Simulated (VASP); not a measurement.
# ZnO in VASP: relaxation of the atoms with PBE+D3(BJ)

Aim: the relaxation of the atoms of ZnO with PBE+D3(BJ).

All numbers are computed with VASP 6.6.1; they aren't measurements. Logs are shortened: lines on timing, memory, paths and dates and some standing lists are left out, and cuts for length are marked.

### 1 The cell of the first run

The cell holds a slab with vacuum, 4 atoms: a = 3.271 Å, b = 3.271 Å, c = 17.500 Å, α = 90.00°, β = 90.00°, γ = 120.00°.

### 2 Relaxation of the atoms, PBE+D3(BJ) (layers slid over each other)

File INCAR:

```
PREC = Accurate ; ENCUT = 520
EDIFF = 1E-7 ; ISMEAR = 0
SIGMA = 0.05 ; LREAL = F
LASPH = T ; NELM = 120
ALGO = Normal ; ISIF = 2
LWAVE = F ; LCHARG = F
LDIPOL = T ; IDIPOL = 3
DIPOL = 0.5 0.5 0.342 ; GGA = PE
IVDW = 12 ; IBRION = 2
NSW = 40 ; EDIFFG = -0.003
GGA_COMPAT = F ; NELMIN = 4
NELMDL = -8
```

File KPOINTS:

```
Automatic mesh
0
Gamma
  9 9 1
```

File POSCAR:

```
ZnO
1.0
    3.2707358225      0.0000000000      0.0000000000
   -1.6353679113      2.8325403113      0.0000000000
    0.0000000000      0.0000000000     17.5000000000
Zn O
2 2
Selective dynamics
Direct
    0.3333333333      0.6666666667      0.2571428571  F F F
    0.3333333333      1.1666666667      0.4259547052  F F T
    0.6666666667      0.3333333333      0.2543536630  F F T
    0.6666666667      0.8333333333      0.4287413185  F F T
```

Potentials or basis: VASP PAW PBE potentials, release 64 (Zn, O).

The run is started by

```console
cat potpaw_PBE.64/Zn/POTCAR potpaw_PBE.64/O/POTCAR > POTCAR
mpirun -np 1 vasp_std > vasp.out
```

OUTCAR:

```text
PREC = Accurate
   ENCUT = 520
   EDIFF = 1E-7
   ISMEAR = 0
   LREAL = F
   LASPH = T
   NELM = 120
   ISIF = 2
   GGA = PE
   IVDW = 12
   IBRION = 2
   NSW = 40
   EDIFFG = -0.003
   NELMIN = 4
   NELMDL = -8
 IVDW          = 12

 ion  position               nearest neighbor table
   1  0.333  0.667  0.257-   3 1.89   3 1.89   3 1.89
   2  0.333  0.167  0.426-   4 1.89   4 1.89   4 1.89
   3  0.667  0.333  0.254-   1 1.89   1 1.89   1 1.89
   4  0.667  0.833  0.429-   2 1.89   2 1.89   2 1.89

  LATTYP: Found a hexagonal cell.
 ALAT       =     3.2707358225
 C/A-ratio  =     5.3504779810

  Lattice vectors:

 A1 = (   3.2707358225,   0.0000000000,   0.0000000000)
 A2 = (  -1.6353679113,   2.8325403113,   0.0000000000)
 A3 = (   0.0000000000,   0.0000000000,  17.5000000000)

Analysis of symmetry for initial positions (statically):
=====================================================================
 Subroutine PRICEL returns:
 Original cell was already a primitive cell.

 Routine SETGRP: Setting up the symmetry group for a
 hexagonal supercell.

 Subroutine GETGRP returns: Found  4 space group operations
 (whereof  2 operations were pure point group operations)
 out of a pool of 24 trial point group operations.

The static configuration has the point symmetry C_1h.
 The point group associated with its full space group is C_2v.

Analysis of symmetry for dynamics (positions and initial velocities):
=====================================================================
 Subroutine PRICEL returns:
 Original cell was already a primitive cell.

 Routine SETGRP: Setting up the symmetry group for a
 hexagonal supercell.

 Subroutine GETGRP returns: Found  4 space group operations
 (whereof  2 operations were pure point group operations)
 out of a pool of 24 trial point group operations.

The dynamic configuration has the point symmetry C_1h.
 The point group associated with its full space group is C_2v.

Analysis of constrained symmetry for selective dynamics:
=====================================================================
 Subroutine PRICEL returns:
 Original cell was already a primitive cell.

 Routine SETGRP: Setting up the symmetry group for a
 hexagonal supercell.

 Subroutine GETGRP returns: Found  2 space group operations
 (whereof  2 operations were pure point group operations)
 out of a pool of 24 trial point group operations.

The constrained configuration has the point symmetry C_1h.

 Subroutine INISYM returns: Found  2 space group operations
 (whereof  2 operations are pure point group operations),
 and found     1 'primitive' translations

----------------------------------------------------------------------------------------

                                     Primitive cell

  volume of cell :     162.1286

  direct lattice vectors                    reciprocal lattice vectors
     3.270735822  0.000000000  0.000000000     0.305741599  0.176519994  0.000000000
    -1.635367911  2.832540311  0.000000000     0.000000000  0.353039989  0.000000000
     0.000000000  0.000000000 17.500000000     0.000000000  0.000000000  0.057142857

  length of vectors
     3.270735822  3.270735822 17.500000000     0.353039989  0.353039989  0.057142857

  position of ions in fractional coordinates (direct lattice)
     0.333333333  0.666666667  0.257142857
     0.333333333  0.166666667  0.425954705
     0.666666667  0.333333333  0.254353663
     0.666666667  0.833333333  0.428741319

  ion indices of the primitive-cell ions
   primitive index   ion index
                 1           1
                 2           2
                 3           3
                 4           4

----------------------------------------------------------------------------------------

 KPOINTS: Automatic mesh

Automatic generation of k-mesh.
 Grid dimensions read from file:
 generate k-points for:    9    9    1

 Generating k-lattice:

  Cartesian coordinates                     Fractional coordinates (reciprocal lattice)
     0.033971289  0.019613333  0.000000000     0.111111111  0.000000000  0.000000000
     0.000000000  0.039226665  0.000000000     0.000000000  0.111111111  0.000000000
     0.000000000  0.000000000  0.057142857     0.000000000  0.000000000  1.000000000

  Length of vectors
     0.039226665  0.039226665  0.057142857

  Shift w.r.t. Gamma in fractional coordinates (k-lattice)
     0.000000000  0.000000000  0.000000000

 Subroutine IBZKPT returns following result:
 ===========================================

 Found     25 irreducible k-points:

 Following reciprocal coordinates:
            Coordinates               Weight
  0.000000  0.000000  0.000000      1.000000
  0.111111  0.000000  0.000000      2.000000
  0.000000  0.111111  0.000000      4.000000
  0.222222 -0.000000  0.000000      2.000000
  0.000000  0.222222  0.000000      4.000000
  0.333333 -0.000000  0.000000      2.000000
[... 16 lines left out ...]
 -0.222222 -0.444444  0.000000      4.000000
  0.444444  0.333333  0.000000      4.000000
   k-points           NKPTS =     25   k-points in BZ     NKDIM =     25   number of bands    NBANDS=     22
   number of dos      NEDOS =    301   number of ions     NIONS =      4
   total plane-waves  NPLWV =  80640
   dimension x,y,z NGX =    24 NGY =   24 NGZ =  140
   dimension x,y,z NGXF=    48 NGYF=   48 NGZF=  280
   ions per type =               2   2
   NGX,Y,Z   is equivalent  to a cutoff of  12.20, 12.20, 13.30 a.u.
   NGXF,Y,Z  is equivalent  to a cutoff of  24.40, 24.40, 26.60 a.u.
 SYSTEM =  unknown system
   PREC   = accura    normal or accurate (medium, high low for compatibility)
   ISTART =      0    job   : 0-new  1-cont  2-samecut
   ICHARG =      2    charge: 1-file 2-atom 10-const
   ISPIN  =      1    spin polarized calculation?
   LNONCOLLINEAR =      F non collinear calculations
   LSORBIT =      F    spin-orbit coupling
   LASPH  =      T    aspherical Exc in radial PAW
   ENCUT  =  520.0 eV  38.22 Ry    6.18 a.u.   6.08  6.08 32.54*2*pi/ulx,y,z
   NELM   =    120;   NELMIN=  4; NELMDL= -8     # of ELM steps
   EDIFF  = 0.1E-06   stopping-criterion for ELM
   LREAL  =      F    real-space projection
   EDIFFG = -.3E-02   stopping-criterion for IOM
   NSW    =     40    number of steps for IOM
   IBRION =      2    ionic relax: 0-MD 1-quasi-New 2-CG
   NFREE  =      1    steps in history (QN), initial steepest desc. (CG)
   ISIF   =      2    stress and relaxation
   ISYM   =      2    0-nonsym 1-usesym 2-fastsym
   POTIM  = 0.5000    time-step for ionic-motion
   TEBEG  =    0.0;   TEEND  =   0.0 temperature during run
   PSTRESS=    0.0 pullay stress
   NELECT =      36.0000    total number of electrons
   NUPDOWN=      -1.0000    fix difference up-down
   EMIN   =  10.00;   EMAX   =-10.00  energy-range for DOS
   EFERMI =   0.00;   METHOD = LEGACY
   ISMEAR =     0;   SIGMA  =   0.05  broadening in eV -4-tet -1-fermi 0-gaus
   EFERMI_NEDOS =   21; number of points for ismear=-14 and -15
   IALGO  =     38    algorithm
   IMIX   =      4    mixing-type and parameters
     AMIX     =   0.40;   BMIX     =  1.00
     AMIX_MAG =   1.60;   BMIX_MAG =  1.00
  volume/ion in A,a.u.               =      40.53       273.52
  Fermi-wavevector in a.u.,A,eV,Ry     =   0.991340  1.873360 13.371183  0.982754
  Thomas-Fermi vector in A             =   2.123074
   LORBIT       =      0    0 simple, 1 ext, 2 COOP (PROOUT), +10 PAW based schemes
   GGA     = PE    functional components
   LHFCALC =     F    Hartree Fock is set to
   AEXX    =    0.0000 exact exchange contribution
   IVDW    =    12    specifies the selected vdW correction
   LEPSILON=     F    determine dielectric tensor
   LRPA    =     F    only Hartree local field effects (RPA)
 conjugate gradient relaxation of ions
 non-spin polarized calculation
 Gauss-broadening in eV      SIGMA  =   0.05
  energy-cutoff  :      520.00
  volume of cell :      162.13
 maximum number of plane-waves:      4398
   NGX = 13   NGY = 13   NGZ = 65

--------------------------------------- Ionic step        1  -------------------------------------------

 number of electron      36.0000047 magnetization

 Free energy of the ion-electron system (eV)
  ---------------------------------------------------
  ext. energy  EPLUGINS =         0.00000000
  ---------------------------------------------------
  free energy    TOTEN  =       -17.00461759 eV

  energy without entropy =      -17.00461759  energy(sigma->0) =      -17.00461759

------------------------ aborting loop because EDIFF is reached ----------------------------------------

 Edisp (eV)   -0.52088

 E8    (eV) :    -0.2067
[... 111 lines left out ...]
  FREE ENERGIE OF THE ION-ELECTRON SYSTEM (eV)
  ---------------------------------------------------
  free  energy   TOTEN  =       -17.5271974630 eV

  energy  without entropy=      -17.5271974630  energy(sigma->0) =      -17.52719746

 vacuum level on the upper side and lower side of the slab       (xc-potential included)        -0.021         0.003

[... ionic steps 4 to 21 ...]

--------------------------------------- Ionic step       22  -------------------------------------------

 number of electron      36.0000061 magnetization

------------------------ aborting loop because EDIFF is reached ----------------------------------------
[... 73 lines left out ...]
  FREE ENERGIE OF THE ION-ELECTRON SYSTEM (eV)
  ---------------------------------------------------
  free  energy   TOTEN  =       -17.5417279272 eV

  energy  without entropy=      -17.5417279272  energy(sigma->0) =      -17.54172793

 dipolmoment           0.000000      0.000000     -0.000065 electrons x Angstroem

--------------------------------------- Ionic step       24  -------------------------------------------

 number of electron      36.0000061 magnetization

 dipolmoment           0.000000      0.000000      0.000152 electrons x Angstroem

 Free energy of the ion-electron system (eV)
  ---------------------------------------------------
  ext. energy  EPLUGINS =         0.00000000
  ---------------------------------------------------
  free energy    TOTEN  =       -16.99636765 eV

  energy without entropy =      -16.99636765  energy(sigma->0) =      -16.99636765

 E-fermi :  -3.1874     XC(G=0):  -3.9565

 val. band max:       -3.4021367908   @ k =   0.0000   0.0000   0.0000
 cond. band min:      -2.1659257019   @ k =   0.0000   0.0000   0.0000
 fundamental gap:      1.2362110889
 Fermi energy:        -3.1874290551

 k-point     1 :       0.0000    0.0000    0.0000
  band No.  band energies     occupation
      1     -21.1475      2.00000
      2     -20.9120      2.00000
      3      -9.6685      2.00000
      4      -9.6613      2.00000
      5      -9.6307      2.00000
      6      -9.5875      2.00000
[... 589 lines left out ...]
     21       3.5501      0.00000
     22       4.2992      0.00000

 [... further k-points ...]

------------------------ aborting loop because EDIFF is reached ----------------------------------------

 vacuum level on the upper side and lower side of the slab       (xc-potential included)        -0.136        -0.136

 Edisp (eV)   -0.54537

 E8    (eV) :    -0.2172

  FORCE on cell =-STRESS in cart. coord.  units (eV):
  Direction    XX          YY          ZZ          XY          YZ          ZX
  --------------------------------------------------------------------------------------
  -------------------------------------------------------------------------------------
  Total       0.79261     1.38620    -0.04268    -0.51406     0.00009     0.00015
  in kB       7.83267    13.69861    -0.42175    -5.08006     0.00086     0.00149
  external pressure =        7.04 kB  Pullay stress =        0.00 kB
[... 19 lines left out ...]
  FREE ENERGIE OF THE ION-ELECTRON SYSTEM (eV)
  ---------------------------------------------------
  free  energy   TOTEN  =       -17.5417343654 eV

  energy  without entropy=      -17.5417343654  energy(sigma->0) =      -17.54173437

 reached required accuracy - stopping structural energy minimisation

 vacuum level on the upper side and lower side of the slab         1.786         1.784
```

Run time: 37 min. Hardware: 1 thread of Intel Xeon 8259CL, shared host; peak memory 0.34 GiB.

What came out:

- Free energy: -17.5417 eV
- Energy gained by relaxing: 4.1 meV/atom
- Ionic steps: 24
- Band gap on the k mesh: 1.24 eV
- Dispersion energy per atom: -0.136 eV

The path:
| step | energy change (eV) | largest force on free atoms (eV/Å) | pressure (GPa) |
| --- | --- | --- | --- |
| 1 | 0.0000 | 0.0631 | 0.38 |
| 2 | -0.0005 | 0.0592 | 0.39 |
| 3 | -0.0017 | 0.0527 | 0.41 |
| 4 | -0.0032 | 0.0542 | 0.44 |
| 5 | -0.0025 | 0.1428 | 0.49 |
| 6 | -0.0035 | 0.0705 | 0.46 |
| 7 | -0.0045 | 0.0690 | 0.47 |
| 8 | -0.0071 | 0.0654 | 0.49 |
| 9 | -0.0114 | 0.0615 | 0.55 |
| 10 | -0.0147 | 0.0740 | 0.69 |
| 11 | -0.0160 | 0.0232 | 0.73 |
| 12 | -0.0160 | 0.0227 | 0.73 |
| 13 | -0.0161 | 0.0100 | 0.72 |
| 14 | -0.0162 | 0.0101 | 0.71 |
| 15 | -0.0162 | 0.0105 | 0.71 |
| 16 | -0.0162 | 0.0103 | 0.70 |
| 17 | -0.0162 | 0.0102 | 0.71 |
| 18 | -0.0162 | 0.0067 | 0.71 |
| 19 | -0.0162 | 0.0068 | 0.70 |
| 20 | -0.0162 | 0.0045 | 0.70 |
| 21 | -0.0162 | 0.0050 | 0.70 |
| 22 | -0.0162 | 0.0045 | 0.70 |
| 23 | -0.0162 | 0.0041 | 0.71 |
| 24 | -0.0162 | 0.0021 | 0.70 |

Final structure:
```
CELL_PARAMETERS angstrom
3.27074 0.00000 0.00000
-1.63537 2.83254 0.00000
0.00000 0.00000 17.50000
ATOMIC_POSITIONS crystal
Zn 0.33333 0.66667 0.25714
Zn 0.33333 0.16667 0.41064
O 0.66667 0.33333 0.25364
O 0.66667 0.83333 0.41417
```

Caveat: the cell differs from its parent crystal (layers slid over each other).
